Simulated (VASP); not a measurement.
Write the native input for VASP 6.6.1 that does the following.

| Property | Result |
| --- | --- |
| Task | single point |
| Functional | LDA |
| Potentials or basis | VASP PAW LDA potentials, release 64 (Si, C) |
| Cutoff | 600 eV |
| k mesh | 9 × 9 × 6 |
| Occupations | gaussian, width 0.01 eV |
| Spin | no spin polarisation |
| Dipole correction | no |
| Further INCAR settings | ALGO = Normal; EDIFF = 1e-06; NBANDS = 16 |

The structure of SiC lies in POSCAR:

```
SiC
1.0
    3.0258733971      0.0000000000      0.0000000000
   -1.5129366985      2.6204832305      0.0000000000
    0.0000000000      0.0000000000      4.9658050773
Si C
2 2
Direct
    0.3333333333      0.6666666667     -0.0003778913
    0.6666666667      0.3333333333      0.4996221087
    0.3333333333      0.6666666667      0.3753778913
    0.6666666667      0.3333333333      0.8753778913
```

The input as run:

INCAR

```
SYSTEM = SiC
PREC     = Accurate       ! precision mode
ENCUT    = 600            ! plane-wave cutoff, eV
EDIFF    = 1E-6           ! SCF threshold, eV
ISMEAR   = 0              ! smearing method
SIGMA    = 0.01           ! smearing width, eV
LREAL    = .FALSE.        ! projectors in reciprocal space
LASPH    = .TRUE.         ! aspherical terms in the spheres
NELM     = 120            ! most SCF steps
ALGO     = Normal         ! electronic algorithm
ISIF     = 2              ! what is computed and relaxed
LWAVE    = .FALSE.        ! write WAVECAR
LCHARG   = .FALSE.        ! write CHGCAR
NBANDS   = 16             ! bands
GGA_COMPAT= .FALSE.
```

KPOINTS

```
Automatic mesh
0
G
  9 9 6
  0 0 0
```

Potentials or basis: VASP PAW LDA potentials, release 64 (Si, C).

Command:

```bash
$ cat potpaw_LDA.64/Si/POTCAR potpaw_LDA.64/C/POTCAR > POTCAR
$ mpirun -np 1 vasp_std > vasp.out
```

It gave:

```yaml
Pressure: 7.6 GPa
Band_gap_on_the_k_mesh: 2.06 eV (least direct gap 4.01 eV)
```

Caveat: the cell stands under pressure.

Run time: 19 s on 1 thread of Intel(R) Xeon(R) Processor (Emerald Rapids), with other jobs on the host, peak memory 0.15 GiB.
